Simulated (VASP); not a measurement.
A run of VASP 6.6.1 is set up as follows.

INCAR

```
SYSTEM = AlP
PREC     = Accurate       ! precision mode
ENCUT    = 500            ! plane-wave cutoff, eV
EDIFF    = 1E-6           ! SCF threshold, eV
ISMEAR   = -1             ! smearing method
SIGMA    = 0.05           ! smearing width, eV
LREAL    = .False.        ! projectors in reciprocal space
LASPH    = .True.         ! aspherical terms in the spheres
NELM     = 120            ! most SCF steps
ALGO     = Normal         ! electronic algorithm
ISIF     = 2              ! what is computed and relaxed
LWAVE    = .False.        ! write WAVECAR
LCHARG   = .True.         ! write CHGCAR
GGA      = PS             ! functional
LELF     = .True.         ! ELF
LVHAR    = .True.       
NBANDS   = 11             ! bands
GGA_COMPAT= .False.
```

Contents of KPOINTS:

```
regular mesh
0
Gamma
  8 8 8
  0 0 0
```

The input POSCAR:

```
AlP
1.0
    0.0000000000      2.6493709004      2.6493709004
    2.6493709004      0.0000000000      2.6493709004
    2.6493709004      2.6493709004      0.0000000000
P Al
1 1
Direct
    0.7500000000      0.7500000000      0.7500000000
    0.0000000000      0.0000000000      0.0000000000
```

Potentials or basis: VASP PAW PBE potentials, release 64 (P, Al).

Command:

```sh
$ cat potpaw_PBE.64/P/POTCAR potpaw_PBE.64/Al/POTCAR > POTCAR
$ mpirun -np 1 vasp_std > vasp.out
```

Question: What does it give for the pressure?

Answer: 10.2 GPa.

Question: What does it give for the band gap on the k mesh?

Answer: 1.25 eV, indirect (least direct gap 3.56 eV).

Caveat: the PAW data sets were made with another functional, which shifts forces and pressure a little. A k mesh can miss the band edges.

Cost: the PBEsol single point behind this (2 atoms in its input) took 8.6 s on one MPI rank of AMD EPYC 9R45 (Zen 5). The host was shared with other jobs.
